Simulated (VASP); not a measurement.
# CdSe (R3m) in VASP: a series of runs

The runs below take CdSe through single point, with LDA.

Program: VASP 6.6.1. These are calculated values, not measurements. Logs are shortened: lines on timing, memory, paths and dates and some standing lists are left out, and cuts for length are marked.

**1. The cell of the first run**

Symmetry: R3m, No. 160, trigonal system. The conventional cell has a = 4.261 Å, b = 4.261 Å, c = 10.302 Å, α = 90.00°, β = 90.00°, γ = 120.00°. Cd (site symmetry 3m) has 4 Se at 2.60 Å within 3.4 Å. Se (site symmetry 3m) has 4 Cd at 2.60 Å within 3.4 Å.

**2. Single point, LDA (strained cell)**

INCAR

```
PREC     = Accurate       # precision mode
ENCUT    = 500            # plane-wave cutoff, eV
EDIFF    = 1E-6           # SCF threshold, eV
ISMEAR   = 0              # smearing method
SIGMA    = 0.02           # smearing width, eV
LREAL    = False          # projectors in reciprocal space
LASPH    = True           # aspherical terms in the spheres
NELM     = 120            # most SCF steps
ALGO     = Normal         # electronic algorithm
ISIF     = 2              # what is computed and relaxed
LWAVE    = False          # write WAVECAR
LCHARG   = False          # write CHGCAR
NBANDS   = 16             # bands
GGA_COMPAT= False
```

KPOINTS

```
regular mesh
0
Gamma
  9 9 9
```

POSCAR

```
CdSe
1.0
   -0.0260883596      2.9870762158      2.9870762158
    2.9870762158     -0.0260883596      2.9870762158
    2.9870762158      2.9870762158     -0.0260883596
Cd Se
1 1
Direct
   -0.0009652567     -0.0009652567     -0.0009652567
    0.2509652567      0.2509652567      0.2509652567
```

Potentials or basis: VASP PAW LDA potentials, release 64 (Cd, Se).

On the command line:

```
cat potpaw_LDA.64/Cd/POTCAR potpaw_LDA.64/Se/POTCAR > POTCAR
mpirun -np 1 vasp_std > vasp.out
```

OUTCAR:

```text
PREC = Accurate
   ENCUT = 500
   EDIFF = 1E-6
   ISMEAR = 0
   LREAL = False
   LASPH = True
   NELM = 120
   ISIF = 2

 ion  position               nearest neighbor table
   1  0.999  0.999  0.999-   2 2.60   2 2.60   2 2.60   2 2.60
   2  0.251  0.251  0.251-   1 2.60   1 2.60   1 2.60   1 2.60

  LATTYP: Found a trigonal (rhomboedric) cell.
 ALAT       =     4.2244442523
 COS(alpha) =     0.4912475200

  Lattice vectors:

 A1 = (  -0.0260883596,   2.9870762158,   2.9870762158)
 A2 = (   2.9870762158,  -0.0260883596,   2.9870762158)
 A3 = (   2.9870762158,   2.9870762158,  -0.0260883596)

Analysis of symmetry for initial positions (statically):
=====================================================================
 Subroutine PRICEL returns:
 Original cell was already a primitive cell.

 Routine SETGRP: Setting up the symmetry group for a
 trigonal (rhombohedral) supercell.

 Subroutine GETGRP returns: Found  6 space group operations
 (whereof  6 operations were pure point group operations)
 out of a pool of 12 trial point group operations.

The static configuration has the point symmetry C_3v.

Analysis of symmetry for dynamics (positions and initial velocities):
=====================================================================
 Subroutine PRICEL returns:
 Original cell was already a primitive cell.

 Routine SETGRP: Setting up the symmetry group for a
 trigonal (rhombohedral) supercell.

 Subroutine GETGRP returns: Found  6 space group operations
 (whereof  6 operations were pure point group operations)
 out of a pool of 12 trial point group operations.

The dynamic configuration has the point symmetry C_3v.

 Subroutine INISYM returns: Found  6 space group operations
 (whereof  6 operations are pure point group operations),
 and found     1 'primitive' translations

----------------------------------------------------------------------------------------

                                     Primitive cell

  volume of cell :      54.0034

  direct lattice vectors                    reciprocal lattice vectors
    -0.026088360  2.987076216  2.987076216    -0.165210686  0.166666307  0.166666307
     2.987076216 -0.026088360  2.987076216     0.166666307 -0.165210686  0.166666307
     2.987076216  2.987076216 -0.026088360     0.166666307  0.166666307 -0.165210686

  length of vectors
     4.224444252  4.224444252  4.224444252     0.287836563  0.287836563  0.287836563

  position of ions in fractional coordinates (direct lattice)
     0.999034743  0.999034743  0.999034743
     0.250965257  0.250965257  0.250965257

  ion indices of the primitive-cell ions
   primitive index   ion index
                 1           1
                 2           2

----------------------------------------------------------------------------------------

 KPOINTS: regular mesh

Automatic generation of k-mesh.
 Grid dimensions read from file:
 generate k-points for:    9    9    9

 Generating k-lattice:

  Cartesian coordinates                     Fractional coordinates (reciprocal lattice)
    -0.018356743  0.018518479  0.018518479     0.111111111  0.000000000  0.000000000
     0.018518479 -0.018356743  0.018518479     0.000000000  0.111111111  0.000000000
     0.018518479  0.018518479 -0.018356743     0.000000000  0.000000000  0.111111111

  Length of vectors
     0.031981840  0.031981840  0.031981840

  Shift w.r.t. Gamma in fractional coordinates (k-lattice)
     0.000000000  0.000000000  0.000000000

 Subroutine IBZKPT returns following result:
 ===========================================

 Found     85 irreducible k-points:

 Following reciprocal coordinates:
            Coordinates               Weight
  0.000000  0.000000  0.000000      1.000000
  0.111111  0.000000  0.000000      6.000000
  0.222222  0.000000  0.000000      6.000000
  0.333333  0.000000  0.000000      6.000000
  0.444444  0.000000  0.000000      6.000000
  0.111111  0.111111  0.000000      6.000000
[... 16 lines left out ...]
 -0.333333  0.333333  0.000000      6.000000
  0.444444  0.444444 -0.000000      6.000000
 [... further k-points ...]
   k-points           NKPTS =     85   k-points in BZ     NKDIM =     85   number of bands    NBANDS=     16
   number of dos      NEDOS =    301   number of ions     NIONS =      2
   total plane-waves  NPLWV =  32768
   dimension x,y,z NGX =    32 NGY =   32 NGZ =   32
   dimension x,y,z NGXF=    64 NGYF=   64 NGZF=   64
   ions per type =               1   1
   NGX,Y,Z   is equivalent  to a cutoff of  12.59, 12.59, 12.59 a.u.
   NGXF,Y,Z  is equivalent  to a cutoff of  25.19, 25.19, 25.19 a.u.
 SYSTEM =  unknown system
   PREC   = accura    normal or accurate (medium, high low for compatibility)
   ISTART =      0    job   : 0-new  1-cont  2-samecut
   ICHARG =      2    charge: 1-file 2-atom 10-const
   ISPIN  =      1    spin polarized calculation?
   LNONCOLLINEAR =      F non collinear calculations
   LSORBIT =      F    spin-orbit coupling
   LASPH  =      T    aspherical Exc in radial PAW
   ENCUT  =  500.0 eV  36.75 Ry    6.06 a.u.   7.70  7.70  7.70*2*pi/ulx,y,z
   NELM   =    120;   NELMIN=  2; NELMDL= -5     # of ELM steps
   EDIFF  = 0.1E-05   stopping-criterion for ELM
   LREAL  =      F    real-space projection
   EDIFFG = 0.1E-04   stopping-criterion for IOM
   NSW    =      0    number of steps for IOM
   IBRION =     -1    ionic relax: 0-MD 1-quasi-New 2-CG
   NFREE  =      0    steps in history (QN), initial steepest desc. (CG)
   ISIF   =      2    stress and relaxation
   ISYM   =      2    0-nonsym 1-usesym 2-fastsym
   POTIM  = 0.5000    time-step for ionic-motion
   TEBEG  =    0.0;   TEEND  =   0.0 temperature during run
   PSTRESS=    0.0 pullay stress
   NELECT =      18.0000    total number of electrons
   NUPDOWN=      -1.0000    fix difference up-down
   EMIN   =  10.00;   EMAX   =-10.00  energy-range for DOS
   EFERMI =   0.00;   METHOD = LEGACY
   ISMEAR =     0;   SIGMA  =   0.02  broadening in eV -4-tet -1-fermi 0-gaus
   EFERMI_NEDOS =   21; number of points for ismear=-14 and -15
   IALGO  =     38    algorithm
   IMIX   =      4    mixing-type and parameters
     AMIX     =   0.40;   BMIX     =  1.00
     AMIX_MAG =   1.60;   BMIX_MAG =  1.00
  volume/ion in A,a.u.               =      27.00       182.22
  Fermi-wavevector in a.u.,A,eV,Ry     =   1.135077  2.144984 17.529735  1.288399
  Thomas-Fermi vector in A             =   2.271781
   LORBIT       =      0    0 simple, 1 ext, 2 COOP (PROOUT), +10 PAW based schemes
   GGA     = CA    functional components
   LHFCALC =     F    Hartree Fock is set to
   AEXX    =    0.0000 exact exchange contribution
   IVDW    =     0    specifies the selected vdW correction
   LEPSILON=     F    determine dielectric tensor
   LRPA    =     F    only Hartree local field effects (RPA)
 non-spin polarized calculation
 Gauss-broadening in eV      SIGMA  =   0.02
  energy-cutoff  :      500.00
  volume of cell :       54.00
 maximum number of plane-waves:      1387
   NGX = 15   NGY = 15   NGZ = 15

 number of electron      17.9999996 magnetization

 Free energy of the ion-electron system (eV)
  ---------------------------------------------------
  ext. energy  EPLUGINS =         0.00000000
  ---------------------------------------------------
  free energy    TOTEN  =        -6.76032496 eV

  energy without entropy =       -6.76032496  energy(sigma->0) =       -6.76032496

 E-fermi :   1.3282     XC(G=0):  -9.4723

 val. band max:        1.1928851010   @ k =   0.0000   0.0000   0.0000
 cond. band min:       1.6000357726   @ k =   0.0000   0.0000   0.0000
 fundamental gap:      0.4071506715
 Fermi energy:         1.3281964737

 k-point     1 :       0.0000    0.0000    0.0000
  band No.  band energies     occupation
      1     -11.7307      2.00000
      2      -6.9513      2.00000
      3      -6.9513      2.00000
      4      -6.9428      2.00000
      5      -6.5233      2.00000
      6      -6.5233      2.00000
[... 8 lines left out ...]
     15      12.3409      0.00000
     16      12.3409      0.00000

 k-point     2 :       0.1111    0.0000    0.0000
  band No.  band energies     occupation
      1     -11.6832      2.00000
      2      -6.9356      2.00000
      3      -6.9294      2.00000
      4      -6.9117      2.00000
      5      -6.5247      2.00000
      6      -6.5241      2.00000
[... 8 lines left out ...]
     15      11.5400      0.00000
     16      11.6001      0.00000

 k-point     3 :       0.2222    0.0000    0.0000
  band No.  band energies     occupation
      1     -11.5612      2.00000
      2      -6.8983      2.00000
      3      -6.8934      2.00000
      4      -6.7812      2.00000
      5      -6.5244      2.00000
      6      -6.5220      2.00000
[... 8 lines left out ...]
     15      11.2203      0.00000
     16      11.2675      0.00000

 k-point     4 :       0.3333    0.0000    0.0000
  band No.  band energies     occupation
      1     -11.4205      2.00000
      2      -6.8627      2.00000
      3      -6.8601      2.00000
      4      -6.5349      2.00000
      5      -6.5153      2.00000
      6      -6.5097      2.00000
[... 8 lines left out ...]
     15      11.6230      0.00000
     16      11.8062      0.00000

 k-point     5 :       0.4444    0.0000    0.0000
  band No.  band energies     occupation
      1     -11.3278      2.00000
      2      -6.8446      2.00000
      3      -6.8435      2.00000
      4      -6.5029      2.00000
      5      -6.4966      2.00000
      6      -6.2571      2.00000
[... 8 lines left out ...]
     15      12.8287      0.00000
     16      13.0515      0.00000

 k-point     6 :       0.1111    0.1111    0.0000
  band No.  band energies     occupation
      1     -11.6669      2.00000
      2      -6.9211      2.00000
      3      -6.9207      2.00000
      4      -6.9118      2.00000
      5      -6.5344      2.00000
      6      -6.5155      2.00000
[... 8 lines left out ...]
     15      11.8768      0.00000
     16      12.4457      0.00000

 k-point     7 :       0.2222    0.1111    0.0000
  band No.  band energies     occupation
      1     -11.5696      2.00000
      2      -6.8970      2.00000
      3      -6.8785      2.00000
      4      -6.8209      2.00000
      5      -6.5400      2.00000
      6      -6.5081      2.00000
[... 8 lines left out ...]
     15      12.1357      0.00000
     16      12.4312      0.00000

 k-point     8 :       0.3333    0.1111    0.0000
  band No.  band energies     occupation
      1     -11.4351      2.00000
      2      -6.8633      2.00000
      3      -6.8409      2.00000
      4      -6.6361      2.00000
      5      -6.5104      2.00000
      6      -6.4976      2.00000
[... 8 lines left out ...]
     15      11.9833      0.00000
     16      12.4103      0.00000

 k-point     9 :       0.4444    0.1111    0.0000
  band No.  band energies     occupation
      1     -11.3269      2.00000
      2      -6.8397      2.00000
      3      -6.8213      2.00000
      4      -6.5426      2.00000
      5      -6.4918      2.00000
      6      -6.2955      2.00000
[... 8 lines left out ...]
     15      12.2797      0.00000
     16      13.3750      0.00000
[... 172 lines left out ...]
 k-point    19 :      -0.2222    0.2222    0.0000
  band No.  band energies     occupation
      1     -11.3715      2.00000
      2      -6.8308      2.00000
      3      -6.8249      2.00000
      4      -6.5692      2.00000
      5      -6.5383      2.00000
      6      -6.4156      2.00000
[... 8 lines left out ...]
     15      12.7096      0.00000
     16      13.8005      0.00000

 k-point    20 :       0.3333    0.3333    0.0000
  band No.  band energies     occupation
      1     -11.3181      2.00000
      2      -6.7413      2.00000
      3      -6.7348      2.00000
      4      -6.7336      2.00000
      5      -6.4729      2.00000
      6      -6.4261      2.00000
[... 8 lines left out ...]
     15      13.1891      0.00000
     16      15.3683      0.00000

 k-point    21 :       0.4444    0.3333    0.0000
  band No.  band energies     occupation
      1     -11.2419      2.00000
      2      -6.7549      2.00000
      3      -6.7013      2.00000
      4      -6.6705      2.00000
      5      -6.4685      2.00000
      6      -6.2547      2.00000
[... 8 lines left out ...]
     15      13.7127      0.00000
     16      14.7377      0.00000

 k-point    22 :      -0.4444    0.3333    0.0000
  band No.  band energies     occupation
      1     -11.2024      2.00000
      2      -6.7692      2.00000
      3      -6.7001      2.00000
      4      -6.6189      2.00000
      5      -6.4825      2.00000
      6      -6.0707      2.00000
[... 8 lines left out ...]
     15      13.2260      0.00000
     16      14.7579      0.00000

 k-point    23 :      -0.3333    0.3333    0.0000
  band No.  band energies     occupation
      1     -11.2171      2.00000
      2      -6.7869      2.00000
      3      -6.7317      2.00000
      4      -6.5721      2.00000
      5      -6.5074      2.00000
      6      -6.0528      2.00000
[... 8 lines left out ...]
     15      12.0168      0.00000
     16      15.2979      0.00000

 k-point    24 :       0.4444    0.4444   -0.0000
  band No.  band energies     occupation
      1     -11.1975      2.00000
      2      -6.7458      2.00000
      3      -6.6625      2.00000
      4      -6.6604      2.00000
      5      -6.4580      2.00000
      6      -6.1803      2.00000
[... 8 lines left out ...]
     15      13.5744      0.00000
     16      14.8558      0.00000

 [... further k-points ...]
[... 5 lines left out ...]
  --------------------------------------------------------------------------------------
  -------------------------------------------------------------------------------------
  Total        0.2387315      0.2387315      0.2387315      0.0699567      0.0699567      0.0699567
  in kB        7.0827024      7.0827024      7.0827024      2.0754812      2.0754812      2.0754812
  external PRESSURE =       7.0827024 kB  Pullay stress =       0.0000000 kB

 VOLUME and BASIS-vectors are now :
 -----------------------------------------------------------------------------
  energy-cutoff  :      500.00
  volume of cell :       54.00
      direct lattice vectors                 reciprocal lattice vectors
    -0.026088360  2.987076216  2.987076216    -0.165210686  0.166666307  0.166666307
     2.987076216 -0.026088360  2.987076216     0.166666307 -0.165210686  0.166666307
     2.987076216  2.987076216 -0.026088360     0.166666307  0.166666307 -0.165210686

 POSITION                                       TOTAL-FORCE (eV/Angst)
 -----------------------------------------------------------------------------------
      5.94232      5.94232      5.94232        -0.001472     -0.001472     -0.001472
      1.49276      1.49276      1.49276         0.001472      0.001472      0.001472
 -----------------------------------------------------------------------------------
    total drift:                               -0.000265     -0.000265     -0.000265

  FREE ENERGIE OF THE ION-ELECTRON SYSTEM (eV)
  ---------------------------------------------------
  free  energy   TOTEN  =        -6.7603249619 eV

  energy  without entropy=       -6.7603249619  energy(sigma->0) =       -6.76032496
```

Run time: 46 s. Hardware: 1 thread of Intel Xeon (Emerald Rapids), shared host; peak memory 0.2 GiB.

What came out:

```
Free energy            : -6.7603 eV
Pressure               : 0.7 GPa
Band gap on the k mesh : 0.41 eV
```

Forces on the atoms (eV/Å):
```
Cd  -0.001 -0.001 -0.001
Se   0.001  0.001  0.001
```

Stress tensor (GPa, compression positive):
```
0.71 0.21 0.21
0.21 0.71 0.21
0.21 0.21 0.71
```

Caveat: the cell differs from its parent crystal (strained cell); semilocal functionals underestimate gaps, and a narrow one can read as zero.

(Part 1 of 2 ends here.)
